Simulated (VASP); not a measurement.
Input of a VASP 6.6.1 run:

The input INCAR:

```
ALGO = Normal
EDIFF = 1E-7
EDIFFG = -0.04
ENCUT = 600
GGA = PE
IBRION = 2
ISIF = 3
ISMEAR = 0
LASPH = True
LCHARG = False
LREAL = False
LWAVE = False
NELM = 100
NSW = 90
PREC = Accurate
SIGMA = 0.1
```

KPOINTS

```
k-points
0
Gamma
  4 4 4
```

Contents of POSCAR:

```
Si2Ge3
1.0
    4.0109328100      0.0000000000      0.0000000000
    0.0000000000      4.0109328100      0.0000000000
    0.0000000000      0.0000000000      6.4433883500
Si Ge
2 3
Direct
    0.0000000000      0.0000000000      0.7761485900
    0.0000000000      0.0000000000      0.2238514100
    0.5000000000      0.5000000000      0.1977311800
    0.5000000000      0.5000000000      0.8022688200
    0.0000000000      0.0000000000      0.0000000000
```

Potentials or basis: VASP PAW PBE potentials, release 64 (Si, Ge_d).

Launch:

```bash
$ cat potpaw_PBE.64/Si/POTCAR potpaw_PBE.64/Ge_d/POTCAR > POTCAR
$ mpirun -np 1 vasp_std > vasp.out
```

Problem. What does it give for the band gap on the k mesh?

Solution. Zero (bands 25 and 26 overlap by 4.47 eV).

Problem. What does it give for the relaxed cell?

Solution. a = 3.304 Å, b = 3.304 Å, c = 8.569 Å, α = 90.00°, β = 90.00°, γ = 90.00°.

Forces on the atoms (eV/Å):
```
Si   0.000  0.000 -0.025
Si   0.000  0.000  0.025
Ge   0.000  0.000 -0.004
Ge   0.000  0.000  0.004
Ge   0.000  0.000  0.000
```

Caveat: the k points lie up to 0.48 Å⁻¹ apart in the final cell, too coarse for converged energies and pressures of a metal; a cell axis changed by over 15 % at a fixed basis, so the end point is rough.

Timing: the PBE cell relaxation behind this (5 atoms in its input) needed 54 min on one MPI rank of AMD EPYC 7571. The host was shared, so the time is rough.
